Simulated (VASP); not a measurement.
# Be4CuSi in VASP: a series of runs, part 2 of 2

VASP 6.6.1. Earlier steps stand in the parts before.

**6. Single point, PBE**

INCAR reads:

```
PREC = Accurate ; ENCUT = 520
EDIFF = 1E-6 ; ISMEAR = 1
SIGMA = 0.05 ; LREAL = False
LASPH = True ; NELM = 60
ALGO = Fast ; ISIF = 2
LWAVE = False ; LCHARG = False
GGA = PE ; NBANDS = 20
```

KPOINTS reads:

```
Automatic mesh
0
Gamma
  10 10 10
```

POSCAR reads:

```
Be4CuSi
1.0
    0.0000000000      3.0592720000      3.0592720000
    3.0592720000      0.0000000000      3.0592720000
    3.0592720000      3.0592720000      0.0000000000
Cu Si Be
1 1 4
Direct
    0.2657370000      0.2424280000      0.2449120000
    0.0107600000      0.0137860000     -0.0196720000
    0.1249680000      0.6243450000      0.6276650000
    0.6120860000      0.6074020000      0.6468000000
    0.6228960000      0.6242120000      0.1298480000
    0.6116890000      0.1183400000      0.6362720000
```

Potentials or basis: VASP PAW PBE potentials, release 64 (Cu, Si, Be).

Run with:

```
$ cat potpaw_PBE.64/Cu/POTCAR potpaw_PBE.64/Si/POTCAR potpaw_PBE.64/Be/POTCAR > POTCAR
$ mpirun -np 1 vasp_std > vasp.out
```

OUTCAR:

```text
PREC = Accurate
   ENCUT = 520
   EDIFF = 1E-6
   ISMEAR = 1
   LREAL = False
   LASPH = True
   NELM = 60
   ISIF = 2
   GGA = PE

 ion  position               nearest neighbor table
   1  0.266  0.242  0.245-   4 2.42   6 2.48   6 2.49   5 2.49   5 2.51   3 2.54   3 2.54   4 2.56
                             3 2.56   5 2.58   2 2.60   2 2.63   2 2.64   2 2.73
   2  0.011  0.014  0.980-   6 2.41   4 2.45   3 2.46   4 2.48   3 2.53   5 2.53   5 2.54   6 2.55
                             5 2.59   1 2.60   3 2.60   6 2.62   1 2.63   1 2.64   4 2.71   1 2.73
   3  0.125  0.624  0.628-   4 2.11   6 2.15   5 2.15   5 2.17   6 2.18   4 2.22   2 2.46   2 2.53
                             1 2.54   1 2.54   1 2.56   2 2.60
   4  0.612  0.607  0.647-   3 2.11   6 2.14   5 2.15   5 2.18   6 2.19   3 2.22   1 2.42   2 2.45
                             2 2.48   1 2.56   2 2.71
   5  0.623  0.624  0.130-   6 2.14   4 2.15   3 2.15   3 2.17   4 2.18   6 2.19   1 2.49   1 2.51
                             2 2.53   2 2.54   1 2.58   2 2.59
   6  0.612  0.118  0.636-   5 2.14   4 2.14   3 2.15   3 2.18   4 2.19   5 2.19   2 2.41   1 2.48
                             1 2.49   2 2.55   2 2.62

  LATTYP: Found a face centered cubic cell.
 ALAT       =     6.1185440000

  Lattice vectors:

 A1 = (   0.0000000000,   3.0592720000,   3.0592720000)
 A2 = (   3.0592720000,   0.0000000000,   3.0592720000)
 A3 = (   3.0592720000,   3.0592720000,   0.0000000000)

Analysis of symmetry for initial positions (statically):
=====================================================================
 Subroutine PRICEL returns:
 Original cell was already a primitive cell.

 Routine SETGRP: Setting up the symmetry group for a
 face centered cubic supercell.

 Subroutine GETGRP returns: Found  1 space group operations
 (whereof  1 operations were pure point group operations)
 out of a pool of 48 trial point group operations.

The static configuration has the point symmetry C_1 .

Analysis of symmetry for dynamics (positions and initial velocities):
=====================================================================
 Subroutine PRICEL returns:
 Original cell was already a primitive cell.
[... 141 lines left out ...]
   GGA     = PE    functional components
   LHFCALC =     F    Hartree Fock is set to
   AEXX    =    0.0000 exact exchange contribution
   IVDW    =     0    specifies the selected vdW correction
   LEPSILON=     F    determine dielectric tensor
   LRPA    =     F    only Hartree local field effects (RPA)
 non-spin polarized calculation
 RMM-DIIS sequential band-by-band and
 Methfessel and Paxton  Order N= 1 SIGMA  =   0.05
  energy-cutoff  :      520.00
  volume of cell :       57.26
 maximum number of plane-waves:      1572
   NGX = 17   NGY = 17   NGZ = 17

 number of electron      23.0000002 magnetization

 Free energy of the ion-electron system (eV)
  ---------------------------------------------------
  ext. energy  EPLUGINS =         0.00000000
  ---------------------------------------------------
  free energy    TOTEN  =       -23.46483544 eV

  energy without entropy =      -23.46494024  energy(sigma->0) =      -23.46487037

 E-fermi :   8.4665     XC(G=0): -11.2378

 val. band max:        8.4657872611   @ k =   0.1000   0.3000   0.2000
 cond. band min:       8.4706884025   @ k =   0.3000   0.0000  -0.3000
 fundamental gap:      0.0049011414
 Fermi energy:         8.4664621258

 k-point     1 :       0.0000    0.0000    0.0000
  band No.  band energies     occupation
      1      -4.1147      2.00000
      2       3.0392      2.00000
      3       3.1256      2.00000
      4       3.1711      2.00000
      5       3.9115      2.00000
      6       3.9239      2.00000
[... 541 lines left out ...]
     19      12.8895      0.00000
     20      14.5433      0.00000

 [... further k-points ...]

------------------------ aborting loop because EDIFF is reached ----------------------------------------

  FORCE on cell =-STRESS in cart. coord.  units (eV):
  Direction    XX          YY          ZZ          XY          YZ          ZX
  --------------------------------------------------------------------------------------
  -------------------------------------------------------------------------------------
  Total        0.1110751      0.1131571      0.4095434     -0.1050084     -0.0164619     -0.0793831
  in kB        3.1077278      3.1659804     11.4584599     -2.9379916     -0.4605824     -2.2210305
  external PRESSURE =       5.9107227 kB  Pullay stress =       0.0000000 kB

 VOLUME and BASIS-vectors are now :
 -----------------------------------------------------------------------------
  energy-cutoff  :      520.00
  volume of cell :       57.26
      direct lattice vectors                 reciprocal lattice vectors
     0.000000000  3.059272000  3.059272000    -0.163437576  0.163437576  0.163437576
     3.059272000  0.000000000  3.059272000     0.163437576 -0.163437576  0.163437576
     3.059272000  3.059272000  0.000000000     0.163437576  0.163437576 -0.163437576

 POSITION                                       TOTAL-FORCE (eV/Angst)
 -----------------------------------------------------------------------------------
      1.49091      1.56221      1.55461         0.152293     -0.103022     -0.162447
      3.04127      3.03201      0.07509         0.073614      0.164292     -0.452330
      3.83024      2.30251      2.29235         0.041655     -0.256357     -0.168468
      3.83695      3.85127      3.73075        -0.014372      0.058036      0.549689
      2.30687      2.30285      3.81524        -0.040717      0.156496     -0.017063
      2.30856      3.81785      2.23336        -0.212472     -0.019443      0.250620
 -----------------------------------------------------------------------------------
    total drift:                                0.000186     -0.000328     -0.000226

  FREE ENERGIE OF THE ION-ELECTRON SYSTEM (eV)
  ---------------------------------------------------
  free  energy   TOTEN  =       -23.4648354382 eV

  energy  without entropy=      -23.4649402374  energy(sigma->0) =      -23.46487037
```

It took 19 min on 1 thread of Intel Xeon 8259CL, shared host; peak memory 0.65 GiB.

Results:

```yaml
Free_energy: -23.4648 eV
Pressure: 0.6 GPa
Largest_force: 0.553 eV/Å
Band_gap_on_the_k_mesh: zero (an odd number of electrons rules out a gap without spin polarisation)
```

Forces in eV/Å, atoms in the order of the input:
```
Cu   0.152 -0.103 -0.162
Si   0.074  0.164 -0.452
Be   0.042 -0.256 -0.168
Be  -0.014  0.058  0.550
Be  -0.041  0.156 -0.017
Be  -0.212 -0.019  0.251
```

Levels at points of the mesh, in eV from the Fermi level:
| k point | band 9 | band 10 | band 11 | band 12 | band 13 | band 14 |
| --- | --- | --- | --- | --- | --- | --- |
| (0.00, 0.00, 0.00) | -2.29 | -2.20 | -0.92 | -0.44 | -0.22 | 0.07 |
| (0.50, 0.00, 0.00) | -3.41 | -3.17 | -1.05 | -0.77 | -0.67 | 3.39 |
| (0.00, 0.50, 0.00) | -3.38 | -3.17 | -1.00 | -0.84 | -0.70 | 3.45 |
| (0.00, 0.00, 0.50) | -3.49 | -3.43 | -0.96 | -0.88 | -0.77 | 3.20 |
| (0.50, 0.50, 0.50) | -3.53 | -3.23 | -1.01 | -0.78 | -0.71 | 3.38 |
| (0.50, 0.50, 0.00) | -4.15 | -3.33 | -2.80 | 3.49 | 3.83 | 4.26 |
| (0.00, 0.50, 0.50) | -4.15 | -3.34 | -2.81 | 3.51 | 3.81 | 4.43 |
| (0.50, 0.00, 0.50) | -4.16 | -3.34 | -2.81 | 3.49 | 3.84 | 4.39 |

**7. Summary**

| cell | k mesh | smearing | gap on the mesh (eV) | pressure (GPa) | largest force (eV/Å) |
| --- | --- | --- | --- | --- | --- |
| as given, atomic positions A | 6 × 6 × 6 | fermi-dirac 0.05 eV | none | -1.3 | 0.05 |
| as given, atomic positions B | 7 × 7 × 7 | methfessel-paxton 0.05 eV | none | -0.5 | 0.50 |
| as given, atomic positions B | 9 × 9 × 9 | methfessel-paxton 0.05 eV | none | 0.5 | 0.54 |
| as given, atomic positions B | 10 × 10 × 10 | methfessel-paxton 0.05 eV | none | 0.6 | 0.55 |

Alike in all rows: task single point; level PBE; potentials or basis VASP PAW PBE potentials, release 64 (Cu, Si, Be); no spin polarisation; cutoff (eV) 520.

Absolute energies hang on the potentials; compare differences alone.

The gap in the log of VASP goes by the Fermi energy; the results here count the filled bands.